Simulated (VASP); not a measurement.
Crystal: CdSe.

```
Cd Se
1.0
     0.00000    3.06778    3.06778
     3.06778    0.00000    3.06778
     3.06778    3.06778    0.00000
Cd Se
1 1
Cartesian
  0.0000 0.0000 0.0000
  1.5339 1.5339 1.5339
```

Base run:

| Quantity | Value |
| --- | --- |
| Program | VASP 6.6.1 |
| Functional | HSE06 |
| Potentials or basis | VASP PAW PBE potentials, release 64 (Cd, Se) |
| Cutoff | 520 eV |
| k mesh | 6 × 6 × 6 |
| Occupations | gaussian, width 0.01 eV |
| Spin | no spin polarisation |

Its results: band gap on the k mesh 1.49 eV; pressure 0.4 GPa.

**Question.** The run is repeated on the same cell with these changes: functional from HSE06 to PBE0; further incar settings from ALGO = Normal; EDIFF = 1e-06; NBANDS = 16 to ALGO = Normal; EDIFF = 1e-07; NBANDS = 16. What comes out?

**Answer.** Band gap on the k mesh 2.11 eV; pressure 0.2 GPa.

Caveats: the structure was generated, so it needn't be the stable form of CdSe; the PAW data sets were made with another functional, which shifts forces and pressure a little.

Wall-clock times with 2 atoms in the input: HSE06 single point, 45 min on one MPI rank of virtual AMD Turin; PBE0 single point, 51 min on one MPI rank of Intel Xeon 6975P-C (Granite Rapids). Each time covers all that its run computed. The hosts were shared with other jobs, which can slow a run.
